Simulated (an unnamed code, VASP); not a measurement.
## Te: VASP beside the unnamed code

```
Te
1.0
     4.52261    0.00000    0.00000
    -2.26130    3.91669    0.00000
     0.00000    0.00000    6.04480
Te
3
Direct
  0.73524 0.00000 0.33333
  0.00000 0.73524 0.66667
  0.26476 0.26476 0.00000
```

Change from the starting cell: strain along c alone, the other axes held, atoms relaxed: +1.5 %.

Alike in both runs: functional PBE; k mesh 12 × 12 × 6; occupations gaussian, width 0.01 eV; no spin polarisation.

The unnamed code relaxed the structure, and its values are those at the end. VASP's run is a single point on that final structure, the one shown.

```csv
,VASP,unnamed code
version,VASP 6.6.1,unnamed code
potentials or method,"VASP PAW PBE potentials, release 64 (Te)","scalar-relativistic, plane waves, PAW"
plane-wave cutoff (eV),520,420
valence electrons in the cell,18,48
```

VASP gave:

| Property | Result |
| --- | --- |
| gap on the k mesh at the Fermi level (eV) | 0.15 |
| least direct gap on the mesh (eV) | 0.15 |
| pressure (GPa) | -0.5 |

Task: Which values does the unnamed code return?

Result: gap on the k mesh at the Fermi level (eV): 0.17; least direct gap on the mesh (eV): 0.17; pressure (GPa): -0.5.

The functional is the same, so the differences come from potentials, cutoffs and numerics. VASP's potentials hold 18 valence electrons a cell and the unnamed code's 48, so a difference there can come from the potentials and not from the codes. The unnamed code's warnings: stress scf threshold loose.

Spin-orbit coupling is off throughout.

Cost of the runs:

|  | VASP | unnamed code |
| --- | --- | --- |
| wall time | not given | 78 s |
| run on | 1 core | 1 thread |
| processor | Intel Xeon 6975P-C (Granite Rapids) | Arm Neoverse V1 |
| launch command | `mpirun -np 1 vasp_std > vasp.out` | `dft run input.yaml --threads 1 --pin off --max-ram 2560MiB --backend cpu --events-out ev --progress --plain --runs-dir out` |

Each run was timed once on a host shared with other jobs, which can slow it. The unnamed code's time covers its whole relaxation, of 3 steps. The unnamed code was a development build. These times show the scale of the cost.
